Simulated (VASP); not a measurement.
# Fe (P6_3/mmc) in VASP: further runs

Runs on Fe. Level: PBE. Tasks: single point, relaxation of cell and atoms.

Everything below comes from runs of VASP 6.6.1. Logs are shortened: lines on timing, memory, paths and dates and some standing lists are left out, and cuts for length are marked.

### 1 The cell of the first run

It takes space group P6_3/mmc (No. 194, hexagonal). Conventional cell: a = 2.460 Å, b = 2.460 Å, c = 3.891 Å, α = 90.00°, β = 90.00°, γ = 120.00°. Within 3.2 Å of Fe (site symmetry -6m2) lie 12 Fe at 2.41 to 2.46 Å.

### 2 Single point, PBE

The input, INCAR:

```
SYSTEM = Fe
ALGO = Fast ; EDIFF = 1E-6
ENCUT = 520 ; GGA = PE
ISIF = 2 ; ISMEAR = 0
LASPH = .TRUE. ; LCHARG = .FALSE.
LREAL = .FALSE. ; LWAVE = .FALSE.
NBANDS = 15 ; NELM = 60
PREC = Accurate ; SIGMA = 0.1
```

The input, KPOINTS:

```
k-points
0
G
  18 18 12
  0 0 0
```

The input, POSCAR:

```
Fe
1.0
    2.4604064099      0.0000000000      0.0000000000
   -1.2302032049      2.1307744546      0.0000000000
    0.0000000000      0.0000000000      3.8906474682
Fe
2
Direct
    0.3333333333      0.6666666667      0.2500000000
    0.6666666667      0.3333333333      0.7500000000
```

Potentials or basis: VASP PAW PBE potentials, release 64 (Fe).

Command:

```bash
$ cat potpaw_PBE.64/Fe/POTCAR > POTCAR
$ mpirun -np 1 vasp_std > vasp.out
```

OUTCAR:

```text
SYSTEM = Fe
   EDIFF = 1E-6
   ENCUT = 520
   GGA = PE
   ISIF = 2
   ISMEAR = 0
   LASPH = .TRUE.
   LREAL = .FALSE.
   NELM = 60
   PREC = Accurate

 ion  position               nearest neighbor table
   1  0.333  0.667  0.250-   2 2.41   2 2.41   2 2.41   2 2.41   2 2.41   2 2.41
   2  0.667  0.333  0.750-   1 2.41   1 2.41   1 2.41   1 2.41   1 2.41   1 2.41

  LATTYP: Found a hexagonal cell.
 ALAT       =     2.4604064099
 C/A-ratio  =     1.5813027687

  Lattice vectors:

 A1 = (   2.4604064099,   0.0000000000,   0.0000000000)
 A2 = (  -1.2302032049,   2.1307744546,   0.0000000000)
 A3 = (   0.0000000000,   0.0000000000,   3.8906474682)

Analysis of symmetry for initial positions (statically):
=====================================================================
 Subroutine PRICEL returns:
 Original cell was already a primitive cell.

 Routine SETGRP: Setting up the symmetry group for a
 hexagonal supercell.

 Subroutine GETGRP returns: Found 24 space group operations
 (whereof 12 operations were pure point group operations)
 out of a pool of 24 trial point group operations.

The static configuration has the point symmetry D_3d.
 The point group associated with its full space group is D_6h.

Analysis of symmetry for dynamics (positions and initial velocities):
=====================================================================
 Subroutine PRICEL returns:
 Original cell was already a primitive cell.

 Routine SETGRP: Setting up the symmetry group for a
 hexagonal supercell.

 Subroutine GETGRP returns: Found 24 space group operations
 (whereof 12 operations were pure point group operations)
 out of a pool of 24 trial point group operations.

The dynamic configuration has the point symmetry D_3d.
 The point group associated with its full space group is D_6h.

 Subroutine INISYM returns: Found 24 space group operations
 (whereof 12 operations are pure point group operations),
 and found     1 'primitive' translations

----------------------------------------------------------------------------------------

                                     Primitive cell

  volume of cell :      20.3970

  direct lattice vectors                    reciprocal lattice vectors
     2.460406410  0.000000000  0.000000000     0.406436919  0.234656464  0.000000000
    -1.230203205  2.130774455  0.000000000     0.000000000  0.469312929  0.000000000
     0.000000000  0.000000000  3.890647468     0.000000000  0.000000000  0.257026628

  length of vectors
     2.460406410  2.460406410  3.890647468     0.469312929  0.469312929  0.257026628
[... 80 lines left out ...]
   NELM   =     60;   NELMIN=  2; NELMDL= -5     # of ELM steps
   EDIFF  = 0.1E-05   stopping-criterion for ELM
   LREAL  =      F    real-space projection
[... 7 lines left out ...]
   TEBEG  =    0.0;   TEEND  =   0.0 temperature during run
   PSTRESS=    0.0 pullay stress
   NELECT =      16.0000    total number of electrons
   NUPDOWN=      -1.0000    fix difference up-down
   EMIN   =  10.00;   EMAX   =-10.00  energy-range for DOS
   EFERMI =   0.00;   METHOD = LEGACY
   ISMEAR =     0;   SIGMA  =   0.10  broadening in eV -4-tet -1-fermi 0-gaus
   EFERMI_NEDOS =   21; number of points for ismear=-14 and -15
   IALGO  =     68    algorithm
   IMIX   =      4    mixing-type and parameters
     AMIX     =   0.40;   BMIX     =  1.00
     AMIX_MAG =   1.60;   BMIX_MAG =  1.00
  volume/ion in A,a.u.               =      10.20        68.82
  Fermi-wavevector in a.u.,A,eV,Ry     =   1.509823  2.853152 31.015379  2.279566
  Thomas-Fermi vector in A             =   2.620094
   LORBIT       =      0    0 simple, 1 ext, 2 COOP (PROOUT), +10 PAW based schemes
   GGA     = PE    functional components
   LHFCALC =     F    Hartree Fock is set to
   AEXX    =    0.0000 exact exchange contribution
   IVDW    =     0    specifies the selected vdW correction
   LEPSILON=     F    determine dielectric tensor
   LRPA    =     F    only Hartree local field effects (RPA)
 non-spin polarized calculation
 RMM-DIIS sequential band-by-band and
 Gauss-broadening in eV      SIGMA  =   0.10
  energy-cutoff  :      520.00
  volume of cell :       20.40
 maximum number of plane-waves:       564
   NGX =  9   NGY =  9   NGZ = 15

 number of electron      16.0000007 magnetization

 Free energy of the ion-electron system (eV)
  ---------------------------------------------------
  ext. energy  EPLUGINS =         0.00000000
  ---------------------------------------------------
  free energy    TOTEN  =       -16.31262202 eV

  energy without entropy =      -16.29886636  energy(sigma->0) =      -16.30574419

 E-fermi :   6.8839     XC(G=0): -13.7875

 val. band max:        6.8679377672   @ k =   0.1111   0.0556   0.3333
 cond. band min:       6.8843130346   @ k =   0.4444   0.1111   0.4167
 fundamental gap:      0.0163752674
 Fermi energy:         6.8839418342

 k-point     1 :       0.0000    0.0000    0.0000
  band No.  band energies     occupation
      1      -2.0131      2.00000
      2       1.9716      2.00000
      3       5.2468      2.00000
      4       5.2468      2.00000
      5       5.3725      2.00000
      6       5.7105      2.00000
      7       5.7105      2.00000
      8       6.0507      2.00000
      9       6.0507      2.00000
     10       7.4351      0.00000
     11       7.6004      0.00000
     12       7.6004      0.00000
     13      15.6555      0.00000
     14      28.7936      0.00000
[... 401 lines left out ...]
      2       2.7138      2.00000
      3       2.8468      2.00000
      4       4.4368      2.00000
      5       4.8871      2.00000
      6       5.3486      2.00000
      7       5.8189      2.00000
      8       7.5593      0.00000
      9       7.7464      0.00000
     10       7.8873      0.00000
     11       9.3899      0.00000
     12      12.9110      0.00000
     13      17.8991      0.00000
     14      18.7848      0.00000
     15      20.4374      0.00000

 [... further k-points ...]
[... 5 lines left out ...]
  --------------------------------------------------------------------------------------
  -------------------------------------------------------------------------------------
  Total       -0.0548232     -0.0548232     -0.0711114     -0.0000000      0.0000000     -0.0000000
  in kB       -4.3063458     -4.3063458     -5.5857744     -0.0000000      0.0000000     -0.0000000
  external PRESSURE =      -4.7328220 kB  Pullay stress =       0.0000000 kB

 VOLUME and BASIS-vectors are now :
 -----------------------------------------------------------------------------
  energy-cutoff  :      520.00
  volume of cell :       20.40
      direct lattice vectors                 reciprocal lattice vectors
     2.460406410  0.000000000  0.000000000     0.406436919  0.234656464  0.000000000
    -1.230203205  2.130774455  0.000000000     0.000000000  0.469312929  0.000000000
     0.000000000  0.000000000  3.890647468     0.000000000  0.000000000  0.257026628

 POSITION                                       TOTAL-FORCE (eV/Angst)
 -----------------------------------------------------------------------------------
     -0.00000      1.42052      0.97266        -0.000000      0.000000      0.000000
      1.23020      0.71026      2.91799         0.000000      0.000000      0.000000
 -----------------------------------------------------------------------------------
    total drift:                               -0.000000     -0.000000     -0.000000

  FREE ENERGIE OF THE ION-ELECTRON SYSTEM (eV)
  ---------------------------------------------------
  free  energy   TOTEN  =       -16.3126220158 eV

  energy  without entropy=      -16.2988663595  energy(sigma->0) =      -16.30574419
```

OSZICAR:

```text
N       E                     dE             d eps       ncg     rms          rms(c)
DAV:   1     0.756120886066E+02    0.75612E+02   -0.72326E+03  7954   0.143E+03
DAV:   2    -0.175631992077E+02   -0.93175E+02   -0.83167E+02  7777   0.243E+02
DAV:   3    -0.194987593659E+02   -0.19356E+01   -0.18653E+01  9366   0.509E+01
DAV:   4    -0.195106418983E+02   -0.11883E-01   -0.11881E-01  9345   0.341E+00
DAV:   5    -0.195107968857E+02   -0.15499E-03   -0.15499E-03  9513   0.381E-01    0.172E+01
RMM:   6    -0.164926867936E+02    0.30181E+01   -0.12252E+01  8504   0.521E+01    0.309E+00
RMM:   7    -0.163486351693E+02    0.14405E+00   -0.10298E+00  8513   0.171E+01    0.152E+00
RMM:   8    -0.163239669933E+02    0.24668E-01   -0.11426E-01  8905   0.237E+00    0.359E-01
RMM:   9    -0.163138094573E+02    0.10158E-01   -0.24600E-02  8575   0.262E+00    0.364E-01
RMM:  10    -0.163127049878E+02    0.11045E-02   -0.81059E-03  8934   0.808E-01    0.128E-01
RMM:  11    -0.163125962608E+02    0.10873E-03   -0.15356E-03  8848   0.612E-01    0.164E-02
RMM:  12    -0.163126259019E+02   -0.29641E-04   -0.31647E-04  8867   0.134E-01    0.253E-02
RMM:  13    -0.163126221799E+02    0.37221E-05   -0.47255E-05  8737   0.107E-01    0.866E-03
RMM:  14    -0.163126220158E+02    0.16404E-06   -0.92569E-06  7627   0.319E-02
   1 F= -.16312622E+02 E0= -.16305744E+02  d E =-.137557E-01
```

Wall time 41 s (1 thread of AMD EPYC 9R45 (Zen 5), shared host); peak memory 0.15 GiB.

What came out:

```yaml
Free_energy: -16.3126 eV
Pressure: -0.5 GPa
Band_gap_on_the_k_mesh: zero (band 8 reaches 7.80 eV, above the bottom of band 9 at 5.89 eV)
```

Levels at points of the mesh, in eV from the Fermi level:
```
           k point  band 4  band 5  band 6  band 7  band 8  band 9  band 10  band 11  band 12  band 13
(0.00, 0.00, 0.00)   -1.64   -1.51   -1.17   -1.17   -0.83   -0.83     0.55     0.72     0.72     8.77
(0.50, 0.00, 0.00)   -2.03   -1.94   -1.51   -1.05    0.82    1.05     1.08     2.69     4.83    11.27
(0.00, 0.00, 0.50)   -2.06   -1.75   -1.75   -1.75   -1.75    0.33     0.33     0.33     0.33    17.16
(0.50, 0.00, 0.50)   -3.13   -0.64   -0.64    0.12    0.12    0.96     0.96     2.49     2.49     9.22
```

Caveat: the run has no spin polarisation.

### 3 Relaxation of cell and atoms, PBE

The input, INCAR:

```
SYSTEM = Fe
ALGO = Fast ; EDIFF = 1E-6
EDIFFG = -0.01 ; ENCUT = 600
GGA = PE ; IBRION = 2
ISIF = 3 ; ISMEAR = 0
LASPH = .True. ; LCHARG = .False.
LREAL = .False. ; LWAVE = .False.
NELM = 80 ; NSW = 80
PREC = Accurate ; SIGMA = 0.1
```

The input, KPOINTS:

```
k-points
0
Gamma
  18 18 12
  0 0 0
```

The input, POSCAR:

```
Fe
1.0
    2.4587314624      0.0000000000      0.0000000000
   -1.2293657312      2.1293239075      0.0000000000
    0.0000000000      0.0000000000      3.8953859972
Fe
2
Direct
    0.3333333333      0.6666666667      0.2500000000
    0.6666666667      0.3333333333      0.7500000000
```

Potentials or basis: VASP PAW PBE potentials, release 64 (Fe).

Command:

```bash
$ cat potpaw_PBE.64/Fe/POTCAR > POTCAR
$ mpirun -np 1 vasp_std > vasp.out
```

Wall time 76 s (1 thread of AMD EPYC 9R45 (Zen 5), shared host); peak memory 0.17 GiB.

Results (log left out):

| Quantity | Value |
| --- | --- |
| Free energy | -16.3118 eV |
| Relaxed volume | 10.17 Å³/atom |
| Relaxed cell | a = 2.458 Å, b = 2.458 Å, c = 3.888 Å, α = 90.00°, β = 90.00°, γ = 120.00° |
| Space group after relaxing (to 0.05 Å) | P6_3/mmc (No. 194) |
| Energy gained by relaxing | 0.1 meV/atom |
| Ionic steps | 4 |
| Pressure after relaxing | 0.0 GPa |
| Band gap on the k mesh | zero (band 8 reaches 7.84 eV, above the bottom of band 9 at 5.91 eV) |

Stress tensor (GPa, compression positive):
```
 0.07  0.00  0.00
 0.00  0.07  0.00
 0.00  0.00 -0.07
```

The path:
```csv
step,energy change (eV),largest force (eV/Å),pressure (GPa),volume (Å³)
1,0.0000,0.0000,-0.50,20.39
2,-0.0001,0.0000,0.54,20.30
3,-0.0002,0.0000,0.17,20.34
4,-0.0002,0.0000,0.02,20.34
```

Final structure:
```xyz
2
Lattice="2.4580 0.0000 0.0000 -1.2290 2.1287 0.0000 0.0000 0.0000 3.8880" Properties=species:S:1:pos:R:3 pbc="T T T"
Fe    0.0000    1.4191    0.9720
Fe    1.2290    0.7096    2.9160
```

Levels at points of the mesh, in eV from the Fermi level:
| k point | band 5 | band 6 | band 7 | band 8 | band 9 | band 10 | band 11 | band 12 |
| --- | --- | --- | --- | --- | --- | --- | --- | --- |
| (0.00, 0.00, 0.00) | -1.52 | -1.18 | -1.18 | -0.84 | -0.84 | 0.55 | 0.72 | 0.72 |
| (0.50, 0.00, 0.00) | -1.95 | -1.52 | -1.06 | 0.83 | 1.05 | 1.08 | 2.70 | 4.85 |
| (0.00, 0.00, 0.50) | -1.76 | -1.76 | -1.76 | -1.76 | 0.33 | 0.33 | 0.33 | 0.33 |
| (0.50, 0.00, 0.50) | -0.64 | -0.64 | 0.12 | 0.12 | 0.96 | 0.96 | 2.50 | 2.50 |

Caveat: the run has no spin polarisation. Spin polarisation is off, so any magnetic state and its effect on volume and gap are missing.
